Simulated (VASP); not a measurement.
# SnSe (Pnma) in VASP: single point with PBE

Aim: the single point of SnSe with PBE.

Program: VASP 6.6.1. These are calculated values, not measurements. Logs are shortened: lines on timing, memory, paths and dates and some standing lists are left out, and cuts for length are marked.

### Step 1. The cell of the first run

It takes space group Pnma (No. 62, orthorhombic). Conventional cell: a = 11.420 Å, b = 4.190 Å, c = 4.460 Å, α = 90.00°, β = 90.00°, γ = 90.00°. Sn (site symmetry m) has 6 Se at 2.77 to 3.40 Å and 2 Sn at 3.52 Å within 3.6 Å. Se (site symmetry m) has 6 Sn at 2.77 to 3.40 Å within 3.6 Å.

### Step 2. Single point, PBE

Contents of INCAR:

```
SYSTEM = SnSe
PREC     = Accurate       ! precision mode
ENCUT    = 520            ! plane-wave cutoff, eV
EDIFF    = 1E-6           ! SCF threshold, eV
ISMEAR   = 0              ! smearing method
SIGMA    = 0.01           ! smearing width, eV
LREAL    = .False.        ! projectors in reciprocal space
LASPH    = .True.         ! aspherical terms in the spheres
NELM     = 80             ! most SCF steps
ALGO     = Normal         ! electronic algorithm
ISIF     = 2              ! what is computed and relaxed
LWAVE    = .False.        ! write WAVECAR
LCHARG   = .True.         ! write CHGCAR
GGA      = PE             ! functional
LVHAR    = .True.       
NBANDS   = 50             ! bands
KPAR     = 4
```

Contents of KPOINTS:

```
regular mesh
0
Gamma
  4 12 12
  0 0 0
```

Contents of POSCAR:

```
SnSe
1.0
   11.4200000000      0.0000000000      0.0000000000
    0.0000000000      4.1900000000      0.0000000000
    0.0000000000      0.0000000000      4.4600000000
Sn Se
4 4
Direct
    0.1171593493      0.2500000000      0.1042058118
    0.3828406507      0.7500000000      0.6042058118
    0.6171593493      0.2500000000      0.3957941882
    0.8828406507      0.7500000000      0.8957941882
    0.3574226448      0.2500000000      0.0211343079
    0.1425773552      0.7500000000      0.5211343079
    0.8574226448      0.2500000000      0.4788656921
    0.6425773552      0.7500000000      0.9788656921
```

Potentials or basis: VASP PAW PBE potentials, release 64 (Sn_d, Se).

Command:

```
$ cat potpaw_PBE.64/Sn_d/POTCAR potpaw_PBE.64/Se/POTCAR > POTCAR
$ mpirun -np 4 vasp_std > vasp.out
```

OUTCAR:

```text
SYSTEM = SnSe
   PREC = Accurate
   ENCUT = 520
   EDIFF = 1E-6
   ISMEAR = 0
   LREAL = .False.
   LASPH = .True.
   NELM = 80
   ISIF = 2
   GGA = PE

 ion  position               nearest neighbor table
   1  0.117  0.250  0.104-   5 2.77   6 2.82   6 2.82   4 3.52   4 3.52
   2  0.383  0.750  0.604-   6 2.77   5 2.82   5 2.82   3 3.52   3 3.52
   3  0.617  0.250  0.396-   7 2.77   8 2.82   8 2.82   2 3.52   2 3.52
   4  0.883  0.750  0.896-   8 2.77   7 2.82   7 2.82   1 3.52   1 3.52
   5  0.357  0.250  0.021-   1 2.77   2 2.82   2 2.82
   6  0.143  0.750  0.521-   2 2.77   1 2.82   1 2.82
   7  0.857  0.250  0.479-   3 2.77   4 2.82   4 2.82
   8  0.643  0.750  0.979-   4 2.77   3 2.82   3 2.82

  LATTYP: Found a simple orthorhombic cell.
 ALAT       =     4.1900000000
 B/A-ratio  =     1.0644391408
 C/A-ratio  =     2.7255369928

  Lattice vectors:

 A1 = (   0.0000000000,   4.1900000000,   0.0000000000)
 A2 = (   0.0000000000,   0.0000000000,   4.4600000000)
 A3 = (  11.4200000000,   0.0000000000,   0.0000000000)

Analysis of symmetry for initial positions (statically):
=====================================================================
 Subroutine PRICEL returns:
 Original cell was already a primitive cell.

 Routine SETGRP: Setting up the symmetry group for a
 simple orthorhombic supercell.

 Subroutine GETGRP returns: Found  8 space group operations
 (whereof  2 operations were pure point group operations)
 out of a pool of  8 trial point group operations.

The static configuration has the point symmetry S_2 .
 The point group associated with its full space group is D_2h.

Analysis of symmetry for dynamics (positions and initial velocities):
=====================================================================
 Subroutine PRICEL returns:
 Original cell was already a primitive cell.

 Routine SETGRP: Setting up the symmetry group for a
 simple orthorhombic supercell.

 Subroutine GETGRP returns: Found  8 space group operations
 (whereof  2 operations were pure point group operations)
 out of a pool of  8 trial point group operations.

The dynamic configuration has the point symmetry S_2 .
 The point group associated with its full space group is D_2h.

 Subroutine INISYM returns: Found  8 space group operations
 (whereof  2 operations are pure point group operations),
 and found     1 'primitive' translations

----------------------------------------------------------------------------------------

[... 105 lines left out ...]
   LREAL  =      F    real-space projection
   EDIFFG = 0.1E-04   stopping-criterion for IOM
   NSW    =      0    number of steps for IOM
   IBRION =     -1    ionic relax: 0-MD 1-quasi-New 2-CG
   NFREE  =      0    steps in history (QN), initial steepest desc. (CG)
   ISIF   =      2    stress and relaxation
   ISYM   =      2    0-nonsym 1-usesym 2-fastsym
   POTIM  = 0.5000    time-step for ionic-motion
   TEBEG  =    0.0;   TEEND  =   0.0 temperature during run
   PSTRESS=    0.0 pullay stress
   NELECT =      80.0000    total number of electrons
   NUPDOWN=      -1.0000    fix difference up-down
   EMIN   =  10.00;   EMAX   =-10.00  energy-range for DOS
   EFERMI =   0.00;   METHOD = LEGACY
   ISMEAR =     0;   SIGMA  =   0.01  broadening in eV -4-tet -1-fermi 0-gaus
   EFERMI_NEDOS =   21; number of points for ismear=-14 and -15
   IALGO  =     38    algorithm
   IMIX   =      4    mixing-type and parameters
     AMIX     =   0.40;   BMIX     =  1.00
     AMIX_MAG =   1.60;   BMIX_MAG =  1.00
  volume/ion in A,a.u.               =      26.68       180.02
  Fermi-wavevector in a.u.,A,eV,Ry     =   1.180411  2.230653 18.957944  1.393370
  Thomas-Fermi vector in A             =   2.316704
   LORBIT       =      0    0 simple, 1 ext, 2 COOP (PROOUT), +10 PAW based schemes
   GGA     = PE    functional components
   LHFCALC =     F    Hartree Fock is set to
   AEXX    =    0.0000 exact exchange contribution
   IVDW    =     0    specifies the selected vdW correction
   LEPSILON=     F    determine dielectric tensor
   LRPA    =     F    only Hartree local field effects (RPA)
 non-spin polarized calculation
 Gauss-broadening in eV      SIGMA  =   0.01
  energy-cutoff  :      520.00
  volume of cell :      213.41
 maximum number of plane-waves:      5774
 NGX is ok and might be reduce to    90

 number of electron      80.0000006 magnetization

 Free energy of the ion-electron system (eV)
  ---------------------------------------------------
  ext. energy  EPLUGINS =         0.00000000
  ---------------------------------------------------
  free energy    TOTEN  =       -32.81746700 eV

  energy without entropy =      -32.81746700  energy(sigma->0) =      -32.81746700

 E-fermi :   5.5310     XC(G=0):  -9.7121

 val. band max:        5.4822475783   @ k =   0.0000   0.0000   0.3333
 cond. band min:       5.9727653767   @ k =   0.0000   0.3333   0.0000
 fundamental gap:      0.4905177984
 Fermi energy:         5.5309730611

 k-point     1 :       0.0000    0.0000    0.0000
  band No.  band energies     occupation
      1     -15.9051      2.00000
      2     -15.8935      2.00000
      3     -15.8910      2.00000
      4     -15.8881      2.00000
      5     -15.8876      2.00000
      6     -15.8842      2.00000
[... 1261 lines left out ...]
     49      10.2591      0.00000
     50      10.2593      0.00000

 [... further k-points ...]
[... 5 lines left out ...]
  --------------------------------------------------------------------------------------
  -------------------------------------------------------------------------------------
  Total        3.0063446      1.8473788      1.9647897      0.0000000      0.0000000      0.0000000
  in kB       22.5701457     13.8692046     14.7506673      0.0000000      0.0000000      0.0000000
  external PRESSURE =      17.0633392 kB  Pullay stress =       0.0000000 kB

 VOLUME and BASIS-vectors are now :
 -----------------------------------------------------------------------------
  energy-cutoff  :      520.00
  volume of cell :      213.41
      direct lattice vectors                 reciprocal lattice vectors
    11.420000000  0.000000000  0.000000000     0.087565674  0.000000000  0.000000000
     0.000000000  4.190000000  0.000000000     0.000000000  0.238663484  0.000000000
     0.000000000  0.000000000  4.460000000     0.000000000  0.000000000  0.224215247

 POSITION                                       TOTAL-FORCE (eV/Angst)
 -----------------------------------------------------------------------------------
      1.33796      1.04750      0.46476        -0.013297     -0.000000     -0.010334
      4.37204      3.14250      2.69476         0.013297      0.000000     -0.010334
      7.04796      1.04750      1.76524        -0.013297     -0.000000      0.010334
     10.08204      3.14250      3.99524         0.013297      0.000000      0.010334
      4.08177      1.04750      0.09426         0.006960      0.000000      0.009897
      1.62823      3.14250      2.32426        -0.006960      0.000000      0.009897
      9.79177      1.04750      2.13574         0.006960      0.000000     -0.009897
      7.33823      3.14250      4.36574        -0.006960      0.000000     -0.009897
 -----------------------------------------------------------------------------------
    total drift:                                0.000000      0.000000     -0.000000

  FREE ENERGIE OF THE ION-ELECTRON SYSTEM (eV)
  ---------------------------------------------------
  free  energy   TOTEN  =       -32.8174670045 eV

  energy  without entropy=      -32.8174670045  energy(sigma->0) =      -32.81746700
```

stdout:

```text
POSCAR found type information on POSCAR SnSe
 POSCAR found :  2 types and       8 ions
 scaLAPACK will be used
 LDA part: xc-table for (Slater+PW92), standard interpolation
 POSCAR, INCAR and KPOINTS ok, starting setup
 FFT: planning ... GRIDC
 FFT: planning ... GRID_SOFT
 FFT: planning ... GRID
 WAVECAR not read
 entering main loop
```

It took 8 min on 4 MPI ranks of Intel Xeon Platinum 8259CL at 2.50GHz (Skylake/Cascade Lake), shared host; peak memory 1.1 GiB.

Results:

| Item | Value |
| --- | --- |
| Free energy | -32.8175 eV |
| Pressure | 1.7 GPa |
| Largest force | 0.017 eV/Å |
| Band gap on the k mesh | 0.49 eV (least direct gap 0.70 eV) |

Forces on the atoms (eV/Å):
```
Sn  -0.013  0.000 -0.010
Sn   0.013  0.000 -0.010
Sn  -0.013  0.000  0.010
Sn   0.013  0.000  0.010
Se   0.007  0.000  0.010
Se  -0.007  0.000  0.010
Se   0.007  0.000 -0.010
Se  -0.007  0.000 -0.010
```

Stress tensor (GPa, compression positive):
```
2.26 0.00 0.00
0.00 1.39 0.00
0.00 0.00 1.48
```

Levels at points of the mesh, in eV from the valence-band top:
```csv
k point,band 36,band 37,band 38,band 39,band 40,band 41,band 42,band 43,band 44,band 45
"(0.00, 0.00, 0.00)",-1.84,-1.58,-1.11,-0.78,-0.60,0.72,2.75,3.00,3.04,3.19
"(0.50, 0.00, 0.00)",-2.14,-1.88,-1.88,-0.63,-0.63,2.52,2.52,2.73,2.73,3.67
"(0.00, 0.50, 0.00)",-1.70,-0.99,-0.99,-0.82,-0.82,0.98,0.98,1.30,1.30,1.69
"(0.50, 0.50, 0.00)",-2.13,-1.05,-1.05,-1.05,-1.05,1.41,1.41,1.41,1.41,2.13
"(0.00, 0.00, 0.50)",-1.38,-0.82,-0.82,-0.30,-0.30,1.16,1.16,1.52,1.52,1.60
"(0.50, 0.00, 0.50)",-1.77,-0.49,-0.49,-0.31,-0.31,1.12,1.12,1.58,1.58,1.65
"(0.00, 0.50, 0.50)",-3.12,-2.32,-2.32,-1.44,-1.44,2.62,2.62,3.01,3.01,4.68
"(0.50, 0.50, 0.50)",-3.77,-1.52,-1.52,-1.52,-1.52,2.43,2.43,2.43,2.43,4.73
```

Caveat: semilocal functionals underestimate gaps, and a narrow one can read as zero; spin-orbit coupling is left out, which moves the levels of the heavy elements. A k mesh can miss the band edges.
